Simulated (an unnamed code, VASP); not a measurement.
B2Pt: VASP beside the unnamed code

INCAR

```
SYSTEM = B2Pt
PREC = Accurate
ENCUT = 570
EDIFF = 1E-7
ISMEAR = 0
SIGMA = 0.1
LREAL = .False.
LASPH = .True.
NELM = 120
ALGO = Normal
ISIF = 3
LWAVE = .False.
LCHARG = .False.
GGA = PE
IVDW = 12
IBRION = 2
NSW = 90
EDIFFG = -0.04
GGA_COMPAT = .False.
NELMIN = 4
```

File KPOINTS:

```
regular mesh
0
Gamma
  6 6 2
  0 0 0
```

Contents of POSCAR:

```
B2Pt
1.0
    2.9501606000      0.0000000000      0.0000000000
   -1.4750803000      2.5549140200      0.0000000000
    0.0000000000      0.0000000000     10.7623463000
B Pt
4 2
Direct
    0.3333333300      0.6666666700      0.0000000000
    0.0000000000      0.0000000000      0.2156753800
    0.0000000000      0.0000000000      0.7156753800
    0.6666666700      0.3333333300      0.5000000000
    0.6666666700      0.3333333300      0.1078376900
    0.3333333300      0.6666666700      0.6078376900
```

Input for the unnamed code:

```yaml
crystal:
  lattice:
    - [2.9501606, 0.0, 0.0]
    - [-1.4750803, 2.55491402, 0.0]
    - [0.0, 0.0, 10.7623463]
  atoms:
    - { symbol: B, position: [0.33333333, 0.66666667, 0.0] }
    - { symbol: B, position: [0.0, 0.0, 0.21567538] }
    - { symbol: B, position: [0.0, 0.0, 0.71567538] }
    - { symbol: B, position: [0.66666667, 0.33333333, 0.5] }
    - { symbol: Pt, position: [0.66666667, 0.33333333, 0.10783769] }
    - { symbol: Pt, position: [0.33333333, 0.66666667, 0.60783769] }
basis:
  ecutwfc: 420
kpoints:
  mp_grid: { grid: [6, 6, 2] }
hamiltonian:
  xc: pbe
  dispersion: d3bj
scf:
  occupations: { method: gaussian, width: 0.1 }
  lower_state_search: "off"
output:
  forces: true
  stress: true
  eigenvalues: true
relax:
  adjacent_minimum: "off"
  f_tol: 0.04
  max_steps: 70
  cell: { stress_tol: 0.4 }
```

Alike in both runs: task relaxation of cell and atoms; functional PBE; dispersion D3(BJ); k mesh 6 × 6 × 2; occupations gaussian, width 0.1 eV; no spin polarisation.

```csv
,VASP,unnamed code
version,VASP 6.6.1,unnamed code
potentials or method,"VASP PAW PBE potentials, release 64 (B, Pt_sv_GW), cutoff 570 eV","scalar-relativistic, plane waves, PAW"
valence electrons in the cell,48,48
```

The unnamed code gave:

```
gap on the k mesh at the Fermi level, each at its own relaxed structure (eV)  : none
relaxed volume (Å³/atom)                                                      : 9.60
relaxed length of the cell vector where the two differ most in proportion (Å) : 7.203
```

Estimate VASP's values.

gap on the k mesh at the Fermi level, each at its own relaxed structure (eV): none; relaxed volume (Å³/atom): 11.18; relaxed length of the cell vector where the two differ most in proportion (Å): 5.958.

A gap of «none» marks a metal or a gap that the smearing closes. One of these differences is far larger than is usual between the two programs; its cause wasn't traced.

The k mesh is coarse, so the values compare programs but aren't converged. Spin-orbit coupling is off throughout. Noted on VASP's run: the volume moved by over 15 %.

Time and hardware:

|  | VASP | unnamed code |
| --- | --- | --- |
| wall time | not given | 97 s |
| run on | 1 core | 1 thread |
| processor | Intel Xeon Platinum 8375C (Ice Lake) | Intel Xeon at 2.5 GHz (Skylake/Cascade Lake) |
| launch command | `mpirun -np 1 vasp_std > vasp.out` | `dft run input.yaml --threads 1 --pin off --max-ram 2560MiB --backend cpu --events-out ev --progress --plain --runs-dir out` |

Each run was timed once on a host shared with other jobs, which can slow it. The unnamed code's time covers its whole relaxation, of 17 steps. The unnamed code was a development build.
